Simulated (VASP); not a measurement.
# HfH2 (P4mm) in VASP: single point with PBE

Aim: the single point of HfH2 with PBE.

All numbers are computed with VASP 6.6.1; they aren't measurements. Logs are shortened: lines on timing, memory, paths and dates and some standing lists are left out, and cuts for length are marked.

### Step 1. The cell of the first run

Symmetry: P4mm, No. 99, tetragonal system. Conventional cell: a = 4.062 Å, b = 4.062 Å, c = 5.176 Å, α = 90.00°, β = 90.00°, γ = 90.00°. Within 2.7 Å of Hf (site symmetry 4mm) lie 4 H at 2.04 Å. Hf (site symmetry 4mm) has 8 H at 2.43 Å within 3.2 Å. Within 2.2 Å of H (site symmetry m) lie 3 H at 1.66 to 1.70 Å and 1 Hf at 2.04 Å.

The cell was built from a structure type or drawn by symmetry, and may not be a known phase.

### Step 2. Single point, PBE

Contents of INCAR:

```
  ALGO = Normal
  EDIFF = 1E-6
  ENCUT = 500
  GGA = PE
  GGA_COMPAT = False
  ISIF = 2
  ISMEAR = 0
  LASPH = True
  LCHARG = True
  LELF = True
  LREAL = False
  LVHAR = True
  LWAVE = False
  NBANDS = 21
  NELM = 120
  PREC = Accurate
  SIGMA = 0.1
```

Contents of KPOINTS:

```
k-points
0
Gamma
  4 4 4
```

Contents of POSCAR:

```
HfH2
1.0
    4.0617810700      0.0000000000      0.0000000000
    0.0000000000      4.0617810700      0.0000000000
    0.0000000000      0.0000000000      5.1763272900
Hf H
2 4
Direct
    0.5000000000      0.5000000000      0.4232951300
    0.0000000000      0.0000000000      0.9440280200
    0.2039035900      0.5000000000      0.7423132000
    0.7960964100      0.5000000000      0.7423132000
    0.5000000000      0.2039035900      0.7423132000
    0.5000000000      0.7960964100      0.7423132000
```

Potentials or basis: VASP PAW PBE potentials, release 64 (Hf_pv, H).

Launch:

```sh
> cat potpaw_PBE.64/Hf_pv/POTCAR potpaw_PBE.64/H/POTCAR > POTCAR
> mpirun -np 1 vasp_std > vasp.out
```

OUTCAR:

```text
EDIFF = 1E-6
   ENCUT = 500
   GGA = PE
   ISIF = 2
   ISMEAR = 0
   LASPH = True
   LREAL = False
   NELM = 120
   PREC = Accurate

 ion  position               nearest neighbor table
   1  0.500  0.500  0.423-   3 2.04   4 2.04   5 2.04   6 2.04   2 3.80   2 3.80   2 3.80   2 3.80

   2  0.000  0.000  0.944-   1 3.80   1 3.80   1 3.80   1 3.80
   3  0.204  0.500  0.742-   1 2.04
   4  0.796  0.500  0.742-   1 2.04
   5  0.500  0.204  0.742-   1 2.04
   6  0.500  0.796  0.742-   1 2.04

  LATTYP: Found a simple tetragonal cell.
 ALAT       =     4.0617810700
 C/A-ratio  =     1.2743983983

  Lattice vectors:

 A1 = (   4.0617810700,   0.0000000000,   0.0000000000)
 A2 = (   0.0000000000,   4.0617810700,   0.0000000000)
 A3 = (   0.0000000000,   0.0000000000,   5.1763272900)

Analysis of symmetry for initial positions (statically):
=====================================================================
 Subroutine PRICEL returns:
 Original cell was already a primitive cell.

 Routine SETGRP: Setting up the symmetry group for a
 simple tetragonal supercell.

 Subroutine GETGRP returns: Found  8 space group operations
 (whereof  8 operations were pure point group operations)
 out of a pool of 16 trial point group operations.

The static configuration has the point symmetry C_4v.

Analysis of symmetry for dynamics (positions and initial velocities):
=====================================================================
 Subroutine PRICEL returns:
 Original cell was already a primitive cell.

 Routine SETGRP: Setting up the symmetry group for a
 simple tetragonal supercell.

 Subroutine GETGRP returns: Found  8 space group operations
 (whereof  8 operations were pure point group operations)
 out of a pool of 16 trial point group operations.

The dynamic configuration has the point symmetry C_4v.

 Subroutine INISYM returns: Found  8 space group operations
 (whereof  8 operations are pure point group operations),
 and found     1 'primitive' translations

----------------------------------------------------------------------------------------

                                     Primitive cell

  volume of cell :      85.3994

  direct lattice vectors                    reciprocal lattice vectors
     4.061781070  0.000000000  0.000000000     0.246197415  0.000000000  0.000000000
     0.000000000  4.061781070  0.000000000     0.000000000  0.246197415  0.000000000
     0.000000000  0.000000000  5.176327290     0.000000000  0.000000000  0.193187166

  length of vectors
     4.061781070  4.061781070  5.176327290     0.246197415  0.246197415  0.193187166

  position of ions in fractional coordinates (direct lattice)
     0.500000000  0.500000000  0.423295130
     0.000000000  0.000000000  0.944028020
     0.203903590  0.500000000  0.742313200
     0.796096410  0.500000000  0.742313200
     0.500000000  0.203903590  0.742313200
     0.500000000  0.796096410  0.742313200

  ion indices of the primitive-cell ions
   primitive index   ion index
                 1           1
                 2           2
                 3           3
                 4           4
                 5           5
                 6           6

----------------------------------------------------------------------------------------

 KPOINTS: k-points

Automatic generation of k-mesh.
 Grid dimensions read from file:
 generate k-points for:    4    4    4

 Generating k-lattice:

  Cartesian coordinates                     Fractional coordinates (reciprocal lattice)
     0.061549354  0.000000000  0.000000000     0.250000000  0.000000000  0.000000000
     0.000000000  0.061549354  0.000000000     0.000000000  0.250000000  0.000000000
     0.000000000  0.000000000  0.048296792     0.000000000  0.000000000  0.250000000

  Length of vectors
     0.061549354  0.061549354  0.048296792

  Shift w.r.t. Gamma in fractional coordinates (k-lattice)
     0.000000000  0.000000000  0.000000000

 Subroutine IBZKPT returns following result:
 ===========================================

 Found     18 irreducible k-points:

 Following reciprocal coordinates:
            Coordinates               Weight
  0.000000  0.000000  0.000000      1.000000
  0.250000  0.000000  0.000000      4.000000
  0.500000  0.000000  0.000000      2.000000
  0.250000  0.250000  0.000000      4.000000
  0.500000  0.250000  0.000000      4.000000
  0.500000  0.500000  0.000000      1.000000
[... 10 lines left out ...]
  0.500000  0.250000  0.500000      4.000000
  0.500000  0.500000  0.500000      1.000000
   k-points           NKPTS =     18   k-points in BZ     NKDIM =     18   number of bands    NBANDS=     21
   number of dos      NEDOS =    301   number of ions     NIONS =      6
   total plane-waves  NPLWV =  36000
   dimension x,y,z NGX =    30 NGY =   30 NGZ =   40
   dimension x,y,z NGXF=    60 NGYF=   60 NGZF=   80
   ions per type =               2   4
   NGX,Y,Z   is equivalent  to a cutoff of  12.28, 12.28, 12.85 a.u.
   NGXF,Y,Z  is equivalent  to a cutoff of  24.56, 24.56, 25.69 a.u.
 SYSTEM =  unknown system
   PREC   = accura    normal or accurate (medium, high low for compatibility)
   ISTART =      0    job   : 0-new  1-cont  2-samecut
   ICHARG =      2    charge: 1-file 2-atom 10-const
   ISPIN  =      1    spin polarized calculation?
   LNONCOLLINEAR =      F non collinear calculations
   LSORBIT =      F    spin-orbit coupling
   LASPH  =      T    aspherical Exc in radial PAW
   ENCUT  =  500.0 eV  36.75 Ry    6.06 a.u.   7.41  7.41  9.44*2*pi/ulx,y,z
   NELM   =    120;   NELMIN=  2; NELMDL= -5     # of ELM steps
   EDIFF  = 0.1E-05   stopping-criterion for ELM
   LREAL  =      F    real-space projection
   EDIFFG = 0.1E-04   stopping-criterion for IOM
   NSW    =      0    number of steps for IOM
   IBRION =     -1    ionic relax: 0-MD 1-quasi-New 2-CG
   NFREE  =      0    steps in history (QN), initial steepest desc. (CG)
   ISIF   =      2    stress and relaxation
   ISYM   =      2    0-nonsym 1-usesym 2-fastsym
   POTIM  = 0.5000    time-step for ionic-motion
   TEBEG  =    0.0;   TEEND  =   0.0 temperature during run
   PSTRESS=    0.0 pullay stress
   NELECT =      24.0000    total number of electrons
   NUPDOWN=      -1.0000    fix difference up-down
   EMIN   =  10.00;   EMAX   =-10.00  energy-range for DOS
   EFERMI =   0.00;   METHOD = LEGACY
   ISMEAR =     0;   SIGMA  =   0.10  broadening in eV -4-tet -1-fermi 0-gaus
   EFERMI_NEDOS =   21; number of points for ismear=-14 and -15
   IALGO  =     38    algorithm
   IMIX   =      4    mixing-type and parameters
     AMIX     =   0.40;   BMIX     =  1.00
     AMIX_MAG =   1.60;   BMIX_MAG =  1.00
  volume/ion in A,a.u.               =      14.23        96.05
  Fermi-wavevector in a.u.,A,eV,Ry     =   1.072326  2.026403 15.645120  1.149884
  Thomas-Fermi vector in A             =   2.208093
   LORBIT       =      0    0 simple, 1 ext, 2 COOP (PROOUT), +10 PAW based schemes
   GGA     = PE    functional components
   LHFCALC =     F    Hartree Fock is set to
   AEXX    =    0.0000 exact exchange contribution
   IVDW    =     0    specifies the selected vdW correction
   LEPSILON=     F    determine dielectric tensor
   LRPA    =     F    only Hartree local field effects (RPA)
 non-spin polarized calculation
 Gauss-broadening in eV      SIGMA  =   0.10
  energy-cutoff  :      500.00
  volume of cell :       85.40
 maximum number of plane-waves:      2210
 NGX is ok and might be reduce to    30
   NGX = 15   NGY = 15   NGZ = 19

 number of electron      24.0000003 magnetization

 Free energy of the ion-electron system (eV)
  ---------------------------------------------------
  ext. energy  EPLUGINS =         0.00000000
  ---------------------------------------------------
  free energy    TOTEN  =       -29.92034929 eV

  energy without entropy =      -29.91626876  energy(sigma->0) =      -29.91830903

 E-fermi :   1.9273     XC(G=0):  -9.3732

 val. band max:        1.8223208210   @ k =   0.5000   0.0000   0.5000
 cond. band min:       1.9647180911   @ k =   0.2500   0.2500   0.5000
 fundamental gap:      0.1423972701
 Fermi energy:         1.9272575045

 k-point     1 :       0.0000    0.0000    0.0000
  band No.  band energies     occupation
      1     -30.2697      2.00000
      2     -30.2697      2.00000
      3     -30.1679      2.00000
      4     -29.6532      2.00000
      5     -29.6532      2.00000
      6     -29.6344      2.00000
[... 13 lines left out ...]
     20       5.1071      0.00000
     21       5.3085      0.00000

 k-point     2 :       0.2500    0.0000    0.0000
  band No.  band energies     occupation
      1     -30.2837      2.00000
      2     -30.2682      2.00000
      3     -30.1648      2.00000
      4     -29.6662      2.00000
      5     -29.6527      2.00000
      6     -29.6348      2.00000
[... 13 lines left out ...]
     20       6.1419      0.00000
     21       6.5247      0.00000

 k-point     3 :       0.5000    0.0000    0.0000
  band No.  band energies     occupation
      1     -30.2977      2.00000
      2     -30.2667      2.00000
      3     -30.1618      2.00000
      4     -29.6792      2.00000
      5     -29.6521      2.00000
      6     -29.6352      2.00000
[... 13 lines left out ...]
     20       7.1717      0.00000
     21       7.3969      0.00000

 k-point     4 :       0.2500    0.2500    0.0000
  band No.  band energies     occupation
      1     -30.2830      2.00000
      2     -30.2823      2.00000
      3     -30.1626      2.00000
      4     -29.6657      2.00000
      5     -29.6643      2.00000
      6     -29.6343      2.00000
[... 13 lines left out ...]
     20       5.5067      0.00000
     21       6.6686      0.00000

 k-point     5 :       0.5000    0.2500    0.0000
  band No.  band energies     occupation
      1     -30.2970      2.00000
      2     -30.2816      2.00000
      3     -30.1603      2.00000
      4     -29.6773      2.00000
      5     -29.6638      2.00000
      6     -29.6338      2.00000
[... 13 lines left out ...]
     20       6.3497      0.00000
     21       6.6547      0.00000

 k-point     6 :       0.5000    0.5000    0.0000
  band No.  band energies     occupation
      1     -30.2963      2.00000
      2     -30.2963      2.00000
      3     -30.1589      2.00000
      4     -29.6754      2.00000
      5     -29.6754      2.00000
      6     -29.6324      2.00000
[... 13 lines left out ...]
     20       5.4237      0.00000
     21       5.9991      0.00000

 k-point     7 :       0.0000    0.0000    0.2500
  band No.  band energies     occupation
      1     -30.2694      2.00000
      2     -30.2694      2.00000
      3     -30.1667      2.00000
      4     -29.6535      2.00000
      5     -29.6535      2.00000
      6     -29.6370      2.00000
[... 13 lines left out ...]
     20       6.1589      0.00000
     21       6.1589      0.00000
[... 147 lines left out ...]
      1     -30.2846      2.00000
      2     -30.2678      2.00000
      3     -30.1653      2.00000
      4     -29.6651      2.00000
      5     -29.6529      2.00000
      6     -29.6366      2.00000
[... 13 lines left out ...]
     20       6.2745      0.00000
     21       6.7930      0.00000

 k-point    15 :       0.5000    0.0000    0.5000
  band No.  band energies     occupation
      1     -30.3001      2.00000
      2     -30.2666      2.00000
      3     -30.1652      2.00000
      4     -29.6762      2.00000
      5     -29.6520      2.00000
      6     -29.6337      2.00000
[... 13 lines left out ...]
     20       5.1414      0.00000
     21       6.0673      0.00000

 k-point    16 :       0.2500    0.2500    0.5000
  band No.  band energies     occupation
      1     -30.2835      2.00000
      2     -30.2819      2.00000
      3     -30.1638      2.00000
      4     -29.6654      2.00000
      5     -29.6642      2.00000
      6     -29.6352      2.00000
[... 13 lines left out ...]
     20       5.7315      0.00000
     21       6.5873      0.00000

 k-point    17 :       0.5000    0.2500    0.5000
  band No.  band energies     occupation
      1     -30.2974      2.00000
      2     -30.2808      2.00000
      3     -30.1624      2.00000
      4     -29.6765      2.00000
      5     -29.6645      2.00000
      6     -29.6338      2.00000
[... 13 lines left out ...]
     20       5.5942      0.00000
     21       6.7644      0.00000

 k-point    18 :       0.5000    0.5000    0.5000
  band No.  band energies     occupation
      1     -30.2948      2.00000
      2     -30.2948      2.00000
      3     -30.1597      2.00000
      4     -29.6769      2.00000
      5     -29.6769      2.00000
      6     -29.6339      2.00000
[... 13 lines left out ...]
     20       5.6615      0.00000
     21       6.6672      0.00000

------------------------ aborting loop because EDIFF is reached ----------------------------------------

  FORCE on cell =-STRESS in cart. coord.  units (eV):
  Direction    XX          YY          ZZ          XY          YZ          ZX
  --------------------------------------------------------------------------------------
  -------------------------------------------------------------------------------------
  Total      -10.4588892    -10.4588892    -11.0807499      0.0000000      0.0000000      0.0000000
  in kB     -196.2191521   -196.2191521   -207.8858754      0.0000000      0.0000000      0.0000000
  external PRESSURE =    -200.1080599 kB  Pullay stress =       0.0000000 kB

 VOLUME and BASIS-vectors are now :
 -----------------------------------------------------------------------------
  energy-cutoff  :      500.00
  volume of cell :       85.40
      direct lattice vectors                 reciprocal lattice vectors
     4.061781070  0.000000000  0.000000000     0.246197415  0.000000000  0.000000000
     0.000000000  4.061781070  0.000000000     0.000000000  0.246197415  0.000000000
     0.000000000  0.000000000  5.176327290     0.000000000  0.000000000  0.193187166

 POSITION                                       TOTAL-FORCE (eV/Angst)
 -----------------------------------------------------------------------------------
      2.03089      2.03089      2.19111         0.000000      0.000000      0.419192
      0.00000      0.00000      4.88660         0.000000      0.000000     -0.920627
      0.82821      2.03089      3.84246         0.042393      0.000000      0.125359
      3.23357      2.03089      3.84246        -0.042393      0.000000      0.125359
      2.03089      0.82821      3.84246        -0.000000      0.042393      0.125359
      2.03089      3.23357      3.84246         0.000000     -0.042393      0.125359
 -----------------------------------------------------------------------------------
    total drift:                               -0.000000      0.000000      0.000081

  FREE ENERGIE OF THE ION-ELECTRON SYSTEM (eV)
  ---------------------------------------------------
  free  energy   TOTEN  =       -29.9203492891 eV

  energy  without entropy=      -29.9162687639  energy(sigma->0) =      -29.91830903
```

Wall time 44 s (1 thread of Intel Xeon 8259CL, shared host); peak memory 0.19 GiB.

What came out:

```yaml
Free_energy: -29.9203 eV
Pressure: -20.0 GPa
Largest_force: 0.921 eV/Å
Band_gap_on_the_k_mesh: zero (bands 12 and 13 overlap by 0.31 eV)
```

Forces on the atoms (eV/Å):
```
Hf   0.000  0.000  0.419
Hf   0.000  0.000 -0.921
H    0.042  0.000  0.125
H   -0.042  0.000  0.125
H    0.000  0.042  0.125
H    0.000 -0.042  0.125
```

Caveat: the k points lie up to 0.39 Å⁻¹ apart; spin-orbit coupling is left out, which moves the levels of the heavy elements.
